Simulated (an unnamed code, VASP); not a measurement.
**MoS2 in VASP and in the unnamed code**

Contents of POSCAR:

```
MoS2
1.0
    3.1845190770      0.0000000000      0.0000000000
   -1.5922595385      2.7578744195      0.0000000000
    0.0000000000      0.0000000000     18.9492877439
Mo S
1 2
Direct
    0.6666666667      0.3333333333      0.0000000000
    0.0000000000      0.0000000000      0.9175169635
    0.0000000000      0.0000000000      0.0824830365
```

INCAR.step1

```
PREC = Accurate
ENCUT = 520
ISMEAR = 0
SIGMA = 0.02
LREAL = F
LASPH = T
NELM = 100
NBANDS = 20
GGA = PE
ALGO = Normal
EDIFF = 1E-4
LWAVE = T
LCHARG = F
```

Contents of INCAR.step2:

```
PREC = Accurate
ENCUT = 520
EDIFF = 1E-6
ISMEAR = 0
SIGMA = 0.02
LREAL = F
LASPH = T
NELM = 100
ALGO = Normal
ISIF = 2
LWAVE = F
LCHARG = F
METAGGA = R2SCAN
LMIXTAU = T
NBANDS = 20
ISTART = 1
```

KPOINTS

```
regular mesh
0
Gamma
  12 12 2
```

Input for the unnamed code:

```yaml
crystal:
  lattice:
    - [3.184519077, 0.0, 0.0]
    - [-1.5922595385, 2.7578744195, 0.0]
    - [0.0, 0.0, 18.9492877439]
  atoms:
    - { symbol: Mo, position: [0.6666666667, 0.3333333333, 0.0] }
    - { symbol: S, position: [0.0, 0.0, 0.9175169635] }
    - { symbol: S, position: [0.0, 0.0, 0.0824830365] }
basis:
  ecutwfc: 500
kpoints:
  mp_grid: { grid: [12, 12, 2] }
  band_path:
    path:
      - [[0.0, 0.0, 0.0], [0.5, 0.0, 0.0], [0.33333333, 0.33333333, 0.0], [0.0, 0.0, 0.0], [0.0, 0.0, 0.5], [0.5, 0.0, 0.5], [0.33333333, 0.33333333, 0.5], [0.0, 0.0, 0.5]]
      - [[0.5, 0.0, 0.5], [0.5, 0.0, 0.0]]
      - [[0.33333333, 0.33333333, 0.5], [0.33333333, 0.33333333, 0.0]]
    npoints: 14
hamiltonian:
  xc: r2scan
scf:
  occupations: { method: gaussian, width: 0.02 }
  n_extra_bands: 7
output:
  forces: true
  stress: true
  eigenvalues: true
  populations: true
  dos: { projected: true, de: 0.02, nscf_kmesh: { grid: [18, 18, 3] } }
  bader: true
  write_density: true
  write_potential: true
  elf: true
  volumetric_format: npy
```

Alike in both runs: task single point; functional r2SCAN; k mesh 12 × 12 × 2; occupations gaussian, width 0.02 eV; no spin polarisation.

```csv
,VASP,unnamed code
version,VASP 6.6.1,unnamed code
potentials or method,"VASP PAW PBE potentials, release 64 (Mo_sv, S)","scalar-relativistic, plane waves, PAW"
plane-wave cutoff (eV),520,500
valence electrons in the cell,26,26
```

The unnamed code gave:

| Property | Result |
| --- | --- |
| gap on the k mesh at the Fermi level (eV) | 1.74 |
| least direct gap on the mesh (eV) | 1.78 |
| rms of the force components (eV/Å) | 0.100 |

Estimate VASP's values.

gap on the k mesh at the Fermi level (eV): 1.75; least direct gap on the mesh (eV): 1.79; rms of the force components (eV/Å): 0.097.

VASP's potentials were made for PBE, not for r2SCAN. Atom by atom the forces differ by 0.003 eV/Å (rms over components). With one functional, cell and mesh, what is left measures potentials, basis and numerics. The unnamed code's warnings: xc potential rough in thin density.

How long it took:

- unnamed code: 97 s of wall time on 1 thread of an Intel Xeon at 2.7 GHz, started by `dft run input.yaml --threads 1 --pin off --max-ram 2560MiB --backend cpu --events-out ev --progress --plain --runs-dir out`.

Each run was timed once on a shared host, so it is rough. A time includes anything else that the run computed. The unnamed code was a development build.
